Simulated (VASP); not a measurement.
# Al12P11 (a cell with a defect) in VASP: single point with PBE

Aim: the single point of Al12P11 (a cell with a defect) with PBE.

Everything below comes from runs of VASP 6.6.1. Logs are shortened: lines on timing, memory, paths and dates and some standing lists are left out, and cuts for length are marked.

### Step 1. The cell of the first run

The cell holds a defect, 23 atoms: a = 7.778 Å, b = 7.778 Å, c = 11.668 Å, α = 60.00°, β = 60.00°, γ = 60.00°.

### Step 2. Single point, PBE, collinear spin

INCAR

```
SYSTEM = Al12P11
  PREC = Accurate
  ENCUT = 400
  EDIFF = 1E-6
  ISMEAR = -1
  SIGMA = 0.1
  LREAL = .False.
  LASPH = .True.
  NELM = 200
  ALGO = Normal
  ISIF = 2
  LWAVE = .False.
  LCHARG = .True.
  ISPIN = 2
  MAGMOM = 0 0 0 0 0 0.25 0 0 0.25 0.25 0 0.25 0 0 0 0 0 0 0 0 0 0 0
  LORBIT = 11
  GGA = PE
  LELF = .True.
  LVHAR = .True.
  NBANDS = 66
  NELECT = 89.0
  GGA_COMPAT = .False.
```

KPOINTS

```
Automatic mesh
0
Gamma
  3 3 2
  0.5 0.5 0
```

POSCAR

```
Al12P11
1.0
    0.0000000000      5.5001558800      5.5001558800
    5.5001558800      0.0000000000      5.5001558800
    8.2502338300      8.2502338300      0.0000000000
Al P
12 11
Direct
    0.0000000000      0.0000000000      0.0000000000
    0.0000000000      0.0000000000      0.3333333330
    0.0000000000      0.0000000000      0.6666666670
    0.0000000000      0.5000000000      0.0000000000
    0.0000000000      0.5000000000      0.3333333330
    0.0000000000      0.5000000000      0.6666666670
    0.5000000000      0.0000000000      0.0000000000
    0.5000000000      0.0000000000      0.3333333330
    0.5000000000      0.0000000000      0.6666666670
    0.5000000000      0.5000000000      0.0000000000
    0.5000000000      0.5000000000      0.3333333330
    0.5000000000      0.5000000000      0.6666666670
    0.1250000000      0.1250000000      0.0833333330
    0.1250000000      0.1250000000      0.4166666670
    0.1250000000      0.1250000000      0.7500000000
    0.1250000000      0.6250000000      0.0833333330
    0.1250000000      0.6250000000      0.4166666670
    0.1250000000      0.6250000000      0.7500000000
    0.6250000000      0.1250000000      0.0833333330
    0.6250000000      0.1250000000      0.4166666670
    0.6250000000      0.1250000000      0.7500000000
    0.6250000000      0.6250000000      0.0833333330
    0.6250000000      0.6250000000      0.4166666670
```

Potentials or basis: VASP PAW PBE potentials, release 64 (Al, P).

On the command line:

```sh
$ cat potpaw_PBE.64/Al/POTCAR potpaw_PBE.64/P/POTCAR > POTCAR
$ mpirun -np 1 vasp_std > vasp.out
```

OUTCAR:

```text
SYSTEM = Al12P11
   PREC = Accurate
   ENCUT = 400
   EDIFF = 1E-6
   ISMEAR = -1
   LREAL = .False.
   LASPH = .True.
   NELM = 200
   ISIF = 2
   ISPIN = 2
   LORBIT = 11
   GGA = PE
   NELECT = 89.0

 ion  position               nearest neighbor table
   1  0.000  0.000  0.000-  13 2.38  16 2.38  19 2.38  15 2.38
   2  0.000  0.000  0.333-  17 2.38  20 2.38  13 2.38  14 2.38
   3  0.000  0.000  0.667-  15 2.38  18 2.38  21 2.38  14 2.38
   4  0.000  0.500  0.000-  16 2.38  13 2.38  22 2.38  18 2.38
   5  0.000  0.500  0.333-  14 2.38  23 2.38  16 2.38  17 2.38
   6  0.000  0.500  0.667-  18 2.38  15 2.38  17 2.38
   7  0.500  0.000  0.000-  19 2.38  13 2.38  22 2.38  21 2.38
   8  0.500  0.000  0.333-  14 2.38  23 2.38  19 2.38  20 2.38
   9  0.500  0.000  0.667-  21 2.38  15 2.38  20 2.38
  10  0.500  0.500  0.000-  22 2.38  19 2.38  16 2.38
  11  0.500  0.500  0.333-  17 2.38  20 2.38  22 2.38  23 2.38
  12  0.500  0.500  0.667-  18 2.38  21 2.38  23 2.38
  13  0.125  0.125  0.083-   1 2.38   4 2.38   7 2.38   2 2.38
  14  0.125  0.125  0.417-   5 2.38   8 2.38   3 2.38   2 2.38
  15  0.125  0.125  0.750-   3 2.38   6 2.38   9 2.38   1 2.38
  16  0.125  0.625  0.083-   4 2.38   1 2.38  10 2.38   5 2.38
  17  0.125  0.625  0.417-   2 2.38  11 2.38   6 2.38   5 2.38
  18  0.125  0.625  0.750-   6 2.38   3 2.38  12 2.38   4 2.38
  19  0.625  0.125  0.083-   7 2.38   1 2.38  10 2.38   8 2.38
  20  0.625  0.125  0.417-   2 2.38  11 2.38   9 2.38   8 2.38
  21  0.625  0.125  0.750-   9 2.38   3 2.38  12 2.38   7 2.38
  22  0.625  0.625  0.083-  10 2.38   7 2.38   4 2.38  11 2.38
  23  0.625  0.625  0.417-   5 2.38   8 2.38  12 2.38  11 2.38

  LATTYP: Found a face centered orthorhombic cell.
 ALAT       =     7.7783950407
 B/A-ratio  =     1.7320508076
 C/A-ratio  =     2.4494897458

  Lattice vectors:

 A1 = (   8.2502338300,   8.2502338300,   0.0000000000)
 A2 = (   2.7500779500,   8.2502338300,  -5.5001558800)
 A3 = (   0.0000000000,   5.5001558800,   5.5001558800)

Analysis of symmetry for initial positions (statically):
=====================================================================
 Subroutine PRICEL returns:
 Original cell was already a primitive cell.

 Routine SETGRP: Setting up the symmetry group for a
 face centered orthorhombic supercell.

 Subroutine GETGRP returns: Found  2 space group operations
 (whereof  2 operations were pure point group operations)
 out of a pool of  8 trial point group operations.

The static configuration has the point symmetry C_1h.

Analysis of symmetry for dynamics (positions and initial velocities):
=====================================================================
 Subroutine PRICEL returns:
 Original cell was already a primitive cell.

 Routine SETGRP: Setting up the symmetry group for a
 face centered orthorhombic supercell.

 Subroutine GETGRP returns: Found  2 space group operations
 (whereof  2 operations were pure point group operations)
 out of a pool of  8 trial point group operations.

The dynamic configuration has the point symmetry C_1h.

Analysis of structural, dynamic, and magnetic symmetry:
=====================================================================
 Subroutine PRICEL returns:
 Original cell was already a primitive cell.

 Routine SETGRP: Setting up the symmetry group for a
 face centered orthorhombic supercell.

 Subroutine GETGRP returns: Found  2 space group operations
 (whereof  2 operations were pure point group operations)
 out of a pool of  8 trial point group operations.

The overall configuration has the point symmetry C_1h.

 Subroutine INISYM returns: Found  2 space group operations
 (whereof  2 operations are pure point group operations),
 and found     1 'primitive' translations

----------------------------------------------------------------------------------------

                                     Primitive cell

  volume of cell :     499.1674

  direct lattice vectors                    reciprocal lattice vectors
     0.000000000  5.500155880  5.500155880    -0.090906514  0.090906514  0.090906514
     5.500155880  0.000000000  5.500155880     0.090906514 -0.090906514  0.090906514
     8.250233830  8.250233830  0.000000000     0.060604343  0.060604343 -0.060604343

  length of vectors
     7.778395041  7.778395041 11.667592575     0.157454702  0.157454702  0.104969801

  position of ions in fractional coordinates (direct lattice)
     0.000000000  0.000000000  0.000000000
     0.000000000  0.000000000  0.333333333
     0.000000000  0.000000000  0.666666667
     0.000000000  0.500000000  0.000000000
     0.000000000  0.500000000  0.333333333
[... 95 lines left out ...]
   ICHARG =      2    charge: 1-file 2-atom 10-const
   ISPIN  =      2    spin polarized calculation?
   LNONCOLLINEAR =      F non collinear calculations
   LSORBIT =      F    spin-orbit coupling
   LASPH  =      T    aspherical Exc in radial PAW
   ENCUT  =  400.0 eV  29.40 Ry    5.42 a.u.  12.68 12.68 19.03*2*pi/ulx,y,z
   NELM   =    200;   NELMIN=  2; NELMDL= -5     # of ELM steps
   EDIFF  = 0.1E-05   stopping-criterion for ELM
   LREAL  =      F    real-space projection
   EDIFFG = 0.1E-04   stopping-criterion for IOM
   NSW    =      0    number of steps for IOM
   IBRION =     -1    ionic relax: 0-MD 1-quasi-New 2-CG
   NFREE  =      0    steps in history (QN), initial steepest desc. (CG)
   ISIF   =      2    stress and relaxation
   ISYM   =      2    0-nonsym 1-usesym 2-fastsym
   POTIM  = 0.5000    time-step for ionic-motion
   TEBEG  =    0.0;   TEEND  =   0.0 temperature during run
   PSTRESS=    0.0 pullay stress
   NELECT =      89.0000    total number of electrons
   NUPDOWN=      -1.0000    fix difference up-down
   EMIN   =  10.00;   EMAX   =-10.00  energy-range for DOS
   EFERMI =   0.00;   METHOD = LEGACY
   ISMEAR =    -1;   SIGMA  =   0.10  broadening in eV -4-tet -1-fermi 0-gaus
   EFERMI_NEDOS =   21; number of points for ismear=-14 and -15
   IALGO  =     38    algorithm
   IMIX   =      4    mixing-type and parameters
     AMIX     =   0.40;   BMIX     =  1.00
     AMIX_MAG =   1.60;   BMIX_MAG =  1.00
  volume/ion in A,a.u.               =      21.70       146.46
  Fermi-wavevector in a.u.,A,eV,Ry     =   0.921417  1.741225 11.551465  0.849009
  Thomas-Fermi vector in A             =   2.046831
   LORBIT       =     11    0 simple, 1 ext, 2 COOP (PROOUT), +10 PAW based schemes
   GGA     = PE    functional components
   LHFCALC =     F    Hartree Fock is set to
   AEXX    =    0.0000 exact exchange contribution
   IVDW    =     0    specifies the selected vdW correction
   LEPSILON=     F    determine dielectric tensor
   LRPA    =     F    only Hartree local field effects (RPA)
 spin polarized calculation
  energy-cutoff  :      400.00
  volume of cell :      499.17
 maximum number of plane-waves:      9096
 NGX is ok and might be reduce to    54
   NGX = 25   NGY = 25   NGZ = 39

 number of electron      89.0000011 magnetization       0.0038755

 Free energy of the ion-electron system (eV)
  ---------------------------------------------------
  ext. energy  EPLUGINS =         0.00000000
  ---------------------------------------------------
  free energy    TOTEN  =      -124.38011276 eV

  energy without entropy =     -124.19536637  energy(sigma->0) =     -124.28773956

 E-fermi :   3.9206     XC(G=0):  -8.8800

 val. band max:        3.9165494040   @ k =   0.1667   0.1667   0.5000
 cond. band min:       3.9681833280   @ k =   0.5000   0.1667   0.5000
 fundamental gap:      0.0516339239
 Fermi energy:         3.9205792816

 spin component 1

 k-point     1 :       0.1667    0.1667    0.0000
  band No.  band energies     occupation
      1      -7.0892      1.00000
      2      -6.4019      1.00000
      3      -5.9306      1.00000
      4      -5.8755      1.00000
      5      -5.7466      1.00000
      6      -5.5006      1.00000
[... 461 lines left out ...]
     55       7.8529      0.00000
     56       7.9029      0.00000
 Fermi energy:         3.9205792816

 spin component 2

 k-point     1 :       0.1667    0.1667    0.0000
  band No.  band energies     occupation
      1      -7.0891      1.00000
      2      -6.4019      1.00000
      3      -5.9305      1.00000
      4      -5.8754      1.00000
      5      -5.7465      1.00000
      6      -5.5005      1.00000
[... 461 lines left out ...]
     55       7.8531      0.00000
     56       7.9030      0.00000
 [bands above 56 left out]

------------------------ aborting loop because EDIFF is reached ----------------------------------------

  FORCE on cell =-STRESS in cart. coord.  units (eV):
  Direction    XX          YY          ZZ          XY          YZ          ZX
  --------------------------------------------------------------------------------------
  -------------------------------------------------------------------------------------
  Total      -19.5134836    -19.5134836    -19.2456948     -0.0407424      0.2389530      0.2389530
  in kB      -62.6324126    -62.6324126    -61.7728911     -0.1307710      0.7669673      0.7669673
  external PRESSURE =     -62.3459055 kB  Pullay stress =       0.0000000 kB

 VOLUME and BASIS-vectors are now :
 -----------------------------------------------------------------------------
  energy-cutoff  :      400.00
  volume of cell :      499.17
      direct lattice vectors                 reciprocal lattice vectors
     0.000000000  5.500155880  5.500155880    -0.090906514  0.090906514  0.090906514
     5.500155880  0.000000000  5.500155880     0.090906514 -0.090906514  0.090906514
     8.250233830  8.250233830  0.000000000     0.060604343  0.060604343 -0.060604343

 POSITION                                       TOTAL-FORCE (eV/Angst)
 -----------------------------------------------------------------------------------
      0.00000      0.00000      0.00000         0.108356      0.108356      0.014082
      2.75008      2.75008      0.00000         0.005709      0.005709      0.105689
      5.50016      5.50016      0.00000        -0.113166     -0.113166      0.113171
      2.75008      0.00000      2.75008        -0.036712      0.187410     -0.051672
      5.50016      2.75008      2.75008        -0.067860      0.237026     -0.027152
      8.25023      5.50016      2.75008        -0.478328      0.251584      0.444156
[... 15 lines left out ...]
      4.12512      4.12512      6.87519        -0.232834     -0.232834      0.154780
      6.87519      6.87519      6.87519         0.154403      0.154403      0.232725
 -----------------------------------------------------------------------------------
    total drift:                               -0.000007     -0.000007      0.000005

  FREE ENERGIE OF THE ION-ELECTRON SYSTEM (eV)
  ---------------------------------------------------
  free  energy   TOTEN  =      -124.3801127574 eV

  energy  without entropy=     -124.1953663654  energy(sigma->0) =     -124.28773956

 total charge

# of ion       s       p       d       tot
------------------------------------------
    1        0.391   0.366   0.000   0.757
    2        0.390   0.366   0.000   0.756
    3        0.390   0.367   0.000   0.757
    4        0.390   0.366   0.000   0.757
    5        0.390   0.365   0.000   0.755
    6        0.412   0.314   0.000   0.726
[... 15 lines left out ...]
   22        1.014   1.544   0.000   2.558
   23        1.014   1.544   0.000   2.558
--------------------------------------------------
tot         15.920  21.173   0.000  37.094

 magnetization (x)

# of ion       s       p       d       tot
------------------------------------------
    1        0.000   0.000   0.000   0.000
    2       -0.000   0.000   0.000  -0.000
    3       -0.000   0.000   0.000   0.000
    4       -0.000   0.000   0.000   0.000
    5       -0.000   0.000   0.000   0.000
    6        0.000   0.000   0.000   0.000
[... 15 lines left out ...]
   22        0.000   0.000   0.000   0.000
   23        0.000   0.000   0.000   0.000
--------------------------------------------------
tot          0.000   0.000   0.000   0.000
```

Run time: 25 min. Hardware: 1 thread of Intel Xeon 8259CL, shared host; peak memory 0.82 GiB.

What came out:

```yaml
Free_energy: -124.3801 eV
Largest_force: 0.700 eV/Å
Net_moment: 0.00 μB per cell
Valence_electrons_inside_the_program's_atomic_spheres: Al 0.76, 0.73, 0.75, 0.72 (each value once); P 2.56
```

Forces in eV/Å, atoms in the order of the input:
```
Al   0.108  0.108  0.014
Al   0.006  0.006  0.106
Al  -0.113 -0.113  0.113
Al  -0.037  0.187 -0.052
Al  -0.068  0.237 -0.027
Al  -0.478  0.252  0.444
Al   0.187 -0.037 -0.052
Al   0.237 -0.068 -0.027
Al   0.252 -0.478  0.444
Al   0.374  0.374 -0.449
Al   0.130  0.130 -0.271
Al  -0.409 -0.409 -0.274
P   -0.019 -0.019 -0.014
P    0.008  0.008 -0.008
P    0.013  0.013 -0.298
P   -0.275 -0.233  0.267
P    0.262 -0.183 -0.270
P    0.328 -0.012 -0.016
P   -0.233 -0.275  0.267
P   -0.183  0.262 -0.270
P   -0.012  0.328 -0.016
P   -0.233 -0.233  0.155
P    0.154  0.154  0.233
```

Levels at points of the mesh, in eV from the Fermi level:
Spin up:
| k point | band 41 | band 42 | band 43 | band 44 | band 45 | band 46 | band 47 | band 48 | band 49 | band 50 |
| --- | --- | --- | --- | --- | --- | --- | --- | --- | --- | --- |
| (0.50, 0.50, 0.00) | -0.76 | -0.68 | -0.52 | -0.21 | -0.02 | 1.01 | 2.03 | 2.60 | 3.13 | 3.19 |
| (0.50, 0.50, 0.50) | -0.69 | -0.55 | -0.50 | -0.48 | 0.10 | 0.83 | 1.96 | 2.42 | 3.04 | 3.22 |
Spin down:
| k point | band 43 | band 44 | band 45 | band 46 | band 47 | band 48 |
| --- | --- | --- | --- | --- | --- | --- |
| (0.50, 0.50, 0.00) | -0.52 | -0.21 | -0.02 | 1.01 | 2.03 | 2.61 |
| (0.50, 0.50, 0.50) | -0.50 | -0.48 | 0.10 | 0.83 | 1.96 | 2.43 |

Caveat: the cell carries a net charge on a neutralising background, which shifts energy and pressure; the cell is charged against a uniform background, so pressure and absolute levels hang on convention.
